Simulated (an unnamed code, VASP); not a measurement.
TiAl3 in VASP and in the unnamed code

Contents of INCAR:

```
PREC = Accurate
ENCUT = 520
EDIFF = 1E-6
ISMEAR = 0
SIGMA = 0.15
LREAL = False
LASPH = True
NELM = 60
ALGO = Fast
ISIF = 2
LWAVE = False
LCHARG = True
GGA = CA
LELF = True
LVHAR = True
NBANDS = 18
```

KPOINTS

```
regular mesh
0
Gamma
  16 16 16
```

File POSCAR:

```
TiAl3
1.0
   -1.8358887659      1.8358887659      4.0130692535
    1.8358887659     -1.8358887659      4.0130692535
    1.8358887659      1.8358887659     -4.0130692535
Ti Al
1 3
Direct
    0.0000000000      0.0000000000      0.0000000000
    0.5000000000      0.5000000000      0.0000000000
    0.7500000000      0.2500000000      0.5000000000
    0.2500000000      0.7500000000      0.5000000000
```

Input for the unnamed code:

```yaml
crystal:
  lattice:
    - [-1.8358887659, 1.8358887659, 4.0130692535]
    - [1.8358887659, -1.8358887659, 4.0130692535]
    - [1.8358887659, 1.8358887659, -4.0130692535]
  atoms:
    - { symbol: Ti, position: [0.0, 0.0, 0.0] }
    - { symbol: Al, position: [0.5, 0.5, 0.0] }
    - { symbol: Al, position: [0.75, 0.25, 0.5] }
    - { symbol: Al, position: [0.25, 0.75, 0.5] }
basis:
  ecutwfc: 520.0
kpoints:
  mp_grid: { grid: [16, 16, 16] }
hamiltonian:
  xc: lda
  pseudopotentials: { kind: paw, paw: { folder: soft_1 } }
scf:
  occupations: { method: gaussian, width: 0.15 }
output:
  forces: true
  stress: true
  eigenvalues: true
```

Alike in both runs: task single point; functional LDA; k mesh 16 × 16 × 16; occupations gaussian, width 0.15 eV; no spin polarisation.

|  | VASP | unnamed code |
| --- | --- | --- |
| version | VASP 6.6.1 | unnamed code |
| potentials or method | VASP PAW LDA potentials, release 64 (Ti_sv, Al), cutoff 520 eV | scalar-relativistic, plane waves, PAW |
| valence electrons in the cell | 21 | 21 |

|  | VASP | unnamed code | unnamed code less VASP |
| --- | --- | --- | --- |
| gap on the k mesh at the Fermi level (eV) | none | none | - |
| pressure (GPa) | 16.8 | 16.5 | -0.27 |
| traceless stress, the component that is largest in VASP (GPa) | 3.84 | 3.86 | +0.014 |

LDA's correlation is that of Perdew and Zunger in VASP and of Perdew and Wang (1992) in the unnamed code. A gap of «none» marks a metal or a gap that the smearing closes.

Time and hardware:

|  | VASP | unnamed code |
| --- | --- | --- |
| wall time | not given | 23 s |
| run on | 1 core | 2 threads |
| processor | Intel Xeon 6975P-C (Granite Rapids) | Arm Neoverse N1 |
| launch command | `mpirun -np 1 vasp_std > vasp.out` | `dft run input.yaml --threads 2 --pin off --max-ram 4096MiB --backend cpu --events-out ev --progress --plain --runs-dir out` |

Each time is that of a single run on a shared host, so it is rough. A run may also have computed things that aren't shown. The unnamed code was a development build.
